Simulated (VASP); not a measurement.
# DyY2O (P4/mmm) in VASP: further runs

The runs below take DyY2O through relaxation of cell and atoms, with PBE.

Everything below comes from runs of VASP 6.6.1. Logs are shortened: lines on timing, memory, paths and dates and some standing lists are left out, and cuts for length are marked.

### 1 The cell of the first run

Symmetry: P4/mmm, No. 123, tetragonal system. Conventional cell: a = 4.207 Å, b = 4.207 Å, c = 4.428 Å, α = 90.00°, β = 90.00°, γ = 90.00°. Y (site symmetry mmm) has 4 Y at 2.97 Å and 4 Dy at 3.05 Å and 4 O at 3.05 Å within 3.9 Å. Within 3.9 Å of Dy (site symmetry 4/mmm) lie 4 O at 2.97 Å and 8 Y at 3.05 Å. O (site symmetry 4/mmm) has 4 Dy at 2.97 Å and 8 Y at 3.05 Å within 3.9 Å.

The cell was generated, and may not be a known phase.

### 2 Relaxation of cell and atoms, PBE

The input, INCAR:

```
PREC     = Accurate       # precision mode
ENCUT    = 600            # plane-wave cutoff, eV
EDIFF    = 1E-7           # SCF threshold, eV
ISMEAR   = 0              # smearing method
SIGMA    = 0.2            # smearing width, eV
LREAL    = F              # projectors in reciprocal space
LASPH    = T              # aspherical terms in the spheres
NELM     = 200            # most SCF steps
ALGO     = Normal         # electronic algorithm
ISIF     = 3              # what is computed and relaxed
LWAVE    = F              # write WAVECAR
LCHARG   = F              # write CHGCAR
GGA      = PE             # functional
IBRION   = 2              # ionic algorithm
NSW      = 36             # ionic steps
EDIFFG   = -0.08          # ionic threshold
GGA_COMPAT= F            
NELMIN   = 4            
LMAXMIX  = 6              # l up to which the mixer works
```

The input, KPOINTS:

```
Automatic mesh
0
Gamma
  5 5 5
```

The input, POSCAR:

```
DyY2O
1.0
    4.2068131100      0.0000000000      0.0000000000
    0.0000000000      4.2068131100      0.0000000000
    0.0000000000      0.0000000000      4.4276114200
Y Dy O
2 1 1
Direct
    0.5000000000      0.0000000000      0.5000000000
    0.0000000000      0.5000000000      0.5000000000
    0.0000000000      0.0000000000      0.0000000000
    0.5000000000      0.5000000000      0.0000000000
```

Potentials or basis: VASP PAW PBE potentials, release 64 (Y_sv, Dy_3, O), 4f in core.

Launch:

```bash
cat potpaw_PBE.64/Y_sv/POTCAR potpaw_PBE.64/Dy_3/POTCAR potpaw_PBE.64/O/POTCAR > POTCAR
mpirun -np 1 vasp_std > vasp.out
```

OUTCAR:

```text
PREC = Accurate
   ENCUT = 600
   EDIFF = 1E-7
   ISMEAR = 0
   LREAL = F
   LASPH = T
   NELM = 200
   ISIF = 3
   GGA = PE
   IBRION = 2
   NSW = 36
   EDIFFG = -0.08
   NELMIN = 4

 ion  position               nearest neighbor table
   1  0.500  0.000  0.500-   2 2.97   2 2.97   2 2.97   2 2.97   4 3.05   3 3.05   4 3.05   4 3.05
                             4 3.05   3 3.05   3 3.05   3 3.05
   2  0.000  0.500  0.500-   1 2.97   1 2.97   1 2.97   1 2.97   4 3.05   3 3.05   3 3.05   3 3.05
                             4 3.05   4 3.05   4 3.05   3 3.05
   3  0.000  0.000  0.000-   1 3.05   2 3.05   1 3.05   2 3.05   2 3.05   2 3.05   1 3.05   1 3.05

   4  0.500  0.500  0.000-   1 3.05   2 3.05   1 3.05   2 3.05   1 3.05   1 3.05   2 3.05   2 3.05

  LATTYP: Found a simple tetragonal cell.
 ALAT       =     4.2068131100
 C/A-ratio  =     1.0524858852

  Lattice vectors:

 A1 = (   4.2068131100,   0.0000000000,   0.0000000000)
 A2 = (   0.0000000000,   4.2068131100,   0.0000000000)
 A3 = (   0.0000000000,   0.0000000000,   4.4276114200)

Analysis of symmetry for initial positions (statically):
=====================================================================
 Subroutine PRICEL returns:
 Original cell was already a primitive cell.

 Routine SETGRP: Setting up the symmetry group for a
 simple tetragonal supercell.

 Subroutine GETGRP returns: Found 16 space group operations
 (whereof 16 operations were pure point group operations)
 out of a pool of 16 trial point group operations.

The static configuration has the point symmetry D_4h.

Analysis of symmetry for dynamics (positions and initial velocities):
=====================================================================
 Subroutine PRICEL returns:
 Original cell was already a primitive cell.

 Routine SETGRP: Setting up the symmetry group for a
 simple tetragonal supercell.

 Subroutine GETGRP returns: Found 16 space group operations
 (whereof 16 operations were pure point group operations)
 out of a pool of 16 trial point group operations.

The dynamic configuration has the point symmetry D_4h.

 Subroutine INISYM returns: Found 16 space group operations
 (whereof 16 operations are pure point group operations),
 and found     1 'primitive' translations

----------------------------------------------------------------------------------------

                                     Primitive cell

  volume of cell :      78.3567

  direct lattice vectors                    reciprocal lattice vectors
     4.206813110  0.000000000  0.000000000     0.237709633  0.000000000  0.000000000
     0.000000000  4.206813110  0.000000000     0.000000000  0.237709633  0.000000000
     0.000000000  0.000000000  4.427611420     0.000000000  0.000000000  0.225855412

  length of vectors
     4.206813110  4.206813110  4.427611420     0.237709633  0.237709633  0.225855412

  position of ions in fractional coordinates (direct lattice)
     0.500000000  0.000000000  0.500000000
     0.000000000  0.500000000  0.500000000
     0.000000000  0.000000000  0.000000000
     0.500000000  0.500000000  0.000000000

  ion indices of the primitive-cell ions
   primitive index   ion index
                 1           1
                 2           2
                 3           3
                 4           4

----------------------------------------------------------------------------------------

 KPOINTS: Automatic mesh

Automatic generation of k-mesh.
 Grid dimensions read from file:
 generate k-points for:    5    5    5

 Generating k-lattice:

  Cartesian coordinates                     Fractional coordinates (reciprocal lattice)
     0.047541927  0.000000000  0.000000000     0.200000000  0.000000000  0.000000000
     0.000000000  0.047541927  0.000000000     0.000000000  0.200000000  0.000000000
     0.000000000  0.000000000  0.045171082     0.000000000  0.000000000  0.200000000

  Length of vectors
     0.047541927  0.047541927  0.045171082

  Shift w.r.t. Gamma in fractional coordinates (k-lattice)
     0.000000000  0.000000000  0.000000000

 Subroutine IBZKPT returns following result:
 ===========================================

 Found     18 irreducible k-points:

 Following reciprocal coordinates:
            Coordinates               Weight
  0.000000  0.000000  0.000000      1.000000
  0.200000  0.000000  0.000000      4.000000
  0.400000  0.000000  0.000000      4.000000
  0.200000  0.200000  0.000000      4.000000
  0.400000  0.200000  0.000000      8.000000
  0.400000  0.400000  0.000000      4.000000
[... 10 lines left out ...]
  0.400000  0.200000  0.400000     16.000000
  0.400000  0.400000  0.400000      8.000000
   k-points           NKPTS =     18   k-points in BZ     NKDIM =     18   number of bands    NBANDS=     22
   number of dos      NEDOS =    301   number of ions     NIONS =      4
   total plane-waves  NPLWV =  46656
   dimension x,y,z NGX =    36 NGY =   36 NGZ =   36
   dimension x,y,z NGXF=    72 NGYF=   72 NGZF=   72
   ions per type =               2   1   1
   NGX,Y,Z   is equivalent  to a cutoff of  14.23, 14.23, 13.52 a.u.
   NGXF,Y,Z  is equivalent  to a cutoff of  28.45, 28.45, 27.03 a.u.
 SYSTEM =  unknown system
   PREC   = accura    normal or accurate (medium, high low for compatibility)
   ISTART =      0    job   : 0-new  1-cont  2-samecut
   ICHARG =      2    charge: 1-file 2-atom 10-const
   ISPIN  =      1    spin polarized calculation?
   LNONCOLLINEAR =      F non collinear calculations
   LSORBIT =      F    spin-orbit coupling
   LASPH  =      T    aspherical Exc in radial PAW
   ENCUT  =  600.0 eV  44.10 Ry    6.64 a.u.   8.40  8.40  8.84*2*pi/ulx,y,z
   NELM   =    200;   NELMIN=  4; NELMDL= -5     # of ELM steps
   EDIFF  = 0.1E-06   stopping-criterion for ELM
   LREAL  =      F    real-space projection
   EDIFFG = -.8E-01   stopping-criterion for IOM
   NSW    =     36    number of steps for IOM
   IBRION =      2    ionic relax: 0-MD 1-quasi-New 2-CG
   NFREE  =      1    steps in history (QN), initial steepest desc. (CG)
   ISIF   =      3    stress and relaxation
   ISYM   =      2    0-nonsym 1-usesym 2-fastsym
   POTIM  = 0.5000    time-step for ionic-motion
   TEBEG  =    0.0;   TEEND  =   0.0 temperature during run
   PSTRESS=    0.0 pullay stress
   NELECT =      37.0000    total number of electrons
   NUPDOWN=      -1.0000    fix difference up-down
   EMIN   =  10.00;   EMAX   =-10.00  energy-range for DOS
   EFERMI =   0.00;   METHOD = LEGACY
   ISMEAR =     0;   SIGMA  =   0.20  broadening in eV -4-tet -1-fermi 0-gaus
   EFERMI_NEDOS =   21; number of points for ismear=-14 and -15
   IALGO  =     38    algorithm
   IMIX   =      4    mixing-type and parameters
     AMIX     =   0.40;   BMIX     =  1.00
     AMIX_MAG =   1.60;   BMIX_MAG =  1.00
  volume/ion in A,a.u.               =      19.59       132.19
  Fermi-wavevector in a.u.,A,eV,Ry     =   1.274824  2.409067 22.111851  1.625175
  Thomas-Fermi vector in A             =   2.407570
   LORBIT       =      0    0 simple, 1 ext, 2 COOP (PROOUT), +10 PAW based schemes
   GGA     = PE    functional components
   LHFCALC =     F    Hartree Fock is set to
   AEXX    =    0.0000 exact exchange contribution
   IVDW    =     0    specifies the selected vdW correction
   LEPSILON=     F    determine dielectric tensor
   LRPA    =     F    only Hartree local field effects (RPA)
 conjugate gradient relaxation of ions
 non-spin polarized calculation
 Gauss-broadening in eV      SIGMA  =   0.20
  energy-cutoff  :      600.00
  volume of cell :       78.36
 maximum number of plane-waves:      2634
 NGX is ok and might be reduce to    36
   NGX = 17   NGY = 17   NGZ = 17

--------------------------------------- Ionic step        1  -------------------------------------------

 number of electron      37.0000001 magnetization

 Free energy of the ion-electron system (eV)
  ---------------------------------------------------
  ext. energy  EPLUGINS =         0.00000000
  ---------------------------------------------------
  free energy    TOTEN  =       -21.34268538 eV

  energy without entropy =      -21.24581345  energy(sigma->0) =      -21.29424941

------------------------ aborting loop because EDIFF is reached ----------------------------------------

  FORCE on cell =-STRESS in cart. coord.  units (eV):
  Direction    XX          YY          ZZ          XY          YZ          ZX
  --------------------------------------------------------------------------------------
  -------------------------------------------------------------------------------------
  Total        4.8083283      4.8083283      5.5141631      0.0000000      0.0000000     -0.0000000
  in kB       98.3170321     98.3170321    112.7494034      0.0000000      0.0000000     -0.0000000
  external PRESSURE =     103.1278226 kB  Pullay stress =       0.0000000 kB
[... 95 lines left out ...]
  FREE ENERGIE OF THE ION-ELECTRON SYSTEM (eV)
  ---------------------------------------------------
  free  energy   TOTEN  =       -21.8794767108 eV

  energy  without entropy=      -21.7583093073  energy(sigma->0) =      -21.81889301

 E-fermi :   3.7072     XC(G=0): -10.0309

 val. band max:        3.6868055220   @ k =   0.0000   0.0000   0.4000
 cond. band min:       3.7439642518   @ k =   0.4000   0.0000   0.0000
 fundamental gap:      0.0571587298
 Fermi energy:         3.7071507526

 k-point     1 :       0.0000    0.0000    0.0000
  band No.  band energies     occupation
      1     -38.8355      2.00000
      2     -38.1265      2.00000
      3     -20.5474      2.00000
      4     -20.5474      2.00000
      5     -20.5140      2.00000
      6     -19.5866      2.00000
[... 424 lines left out ...]
      6     -19.9552      2.00000
[... 14 lines left out ...]
     21       4.6535      0.00000
     22       5.2815      0.00000

[... ionic steps 4 to 15 ...]

--------------------------------------- Ionic step       16  -------------------------------------------

 number of electron      37.0000004 magnetization

------------------------ aborting loop because EDIFF is reached ----------------------------------------

  FORCE on cell =-STRESS in cart. coord.  units (eV):
  Direction    XX          YY          ZZ          XY          YZ          ZX
  --------------------------------------------------------------------------------------
  -------------------------------------------------------------------------------------
  Total        1.3138532      1.3138532      0.5405319      0.0000000      0.0000000      0.0000000
  in kB       22.0652155     22.0652155      9.0778424      0.0000000      0.0000000      0.0000000
  external PRESSURE =      17.7360911 kB  Pullay stress =       0.0000000 kB
[... 61 lines left out ...]
  energy  without entropy=      -22.2484172279  energy(sigma->0) =      -22.28842017

--------------------------------------- Ionic step       18  -------------------------------------------

 number of electron      37.0000005 magnetization

 Free energy of the ion-electron system (eV)
  ---------------------------------------------------
  ext. energy  EPLUGINS =         0.00000000
  ---------------------------------------------------
  free energy    TOTEN  =       -22.34070499 eV

  energy without entropy =      -22.25816034  energy(sigma->0) =      -22.29943266

 E-fermi :   3.4943     XC(G=0):  -9.8714

 val. band max:        3.4476712057   @ k =   0.2000   0.2000   0.4000
 cond. band min:       3.5106210028   @ k =   0.0000   0.0000   0.4000
 fundamental gap:      0.0629497971
 Fermi energy:         3.4942852908

 k-point     1 :       0.0000    0.0000    0.0000
  band No.  band energies     occupation
      1     -39.0775      2.00000
      2     -38.4578      2.00000
      3     -20.8679      2.00000
      4     -20.8679      2.00000
      5     -20.8117      2.00000
      6     -19.7664      2.00000
[... 470 lines left out ...]
  FREE ENERGIE OF THE ION-ELECTRON SYSTEM (eV)
  ---------------------------------------------------
  free  energy   TOTEN  =       -22.3407049860 eV

  energy  without entropy=      -22.2581603389  energy(sigma->0) =      -22.29943266

 reached required accuracy - stopping structural energy minimisation
```

It took 8 min on 1 thread of Intel Xeon Platinum 8488C (Sapphire Rapids), shared host; peak memory 0.24 GiB.

Results:

```yaml
Free_energy: -22.3407 eV
Relaxed_volume: 24.49 Å³/atom
Relaxed_cell: a = 3.989 Å, b = 3.989 Å, c = 6.156 Å, α = 90.00°, β = 90.00°, γ = 90.00°
Space_group_after_relaxing_to_0.1_Å: P4/mmm (No. 123)
Energy_gained_by_relaxing: 249.5 meV/atom
Ionic_steps: 18
Pressure_after_relaxing: 0.4 GPa
```

The path:
```csv
step,energy change (eV),largest force (eV/Å),pressure (GPa),volume (Å³)
1,0.0000,0.0000,10.31,78.36
2,-0.5207,0.0000,1.46,93.54
3,-0.5368,0.0000,-0.34,97.94
4,-0.5375,0.0000,-0.05,97.20
5,-0.5468,0.0000,-0.07,97.24
6,-0.5886,0.0000,-0.10,97.29
7,-0.7069,0.0000,0.03,97.15
8,-0.9116,0.0000,1.25,95.88
9,-0.4843,0.0000,6.01,89.91
10,-0.9542,0.0000,1.87,95.10
11,-0.9430,0.0000,2.96,93.43
12,-0.9645,0.0000,2.47,94.18
13,-0.9624,0.0000,2.56,94.03
14,-0.9665,0.0000,2.37,94.35
15,-0.9702,0.0000,1.93,95.12
16,-0.9746,0.0000,1.77,95.40
17,-0.9857,0.0000,1.30,96.25
18,-0.9980,0.0000,0.42,97.95
```

Final structure:
```
Y Dy O
1.0
     3.98890    0.00000    0.00000
     0.00000    3.98890    0.00000
     0.00000    0.00000    6.15581
Y Dy O
2 1 1
Cartesian
  1.9944 3.9889 3.0779
  0.0000 1.9944 3.0779
  3.9889 3.9889 0.0000
  1.9944 1.9944 0.0000
```

Caveat: the volume moved by over 15 % at a fixed basis, so the end points are rough; the highest band is partly filled, so the run has too few bands; spin-orbit coupling is left out, which moves the levels of the heavy elements; the 4f electrons are frozen in the core, so they carry no moment and show no levels; the run has no spin polarisation.

(Continued in part 2 of 2.)
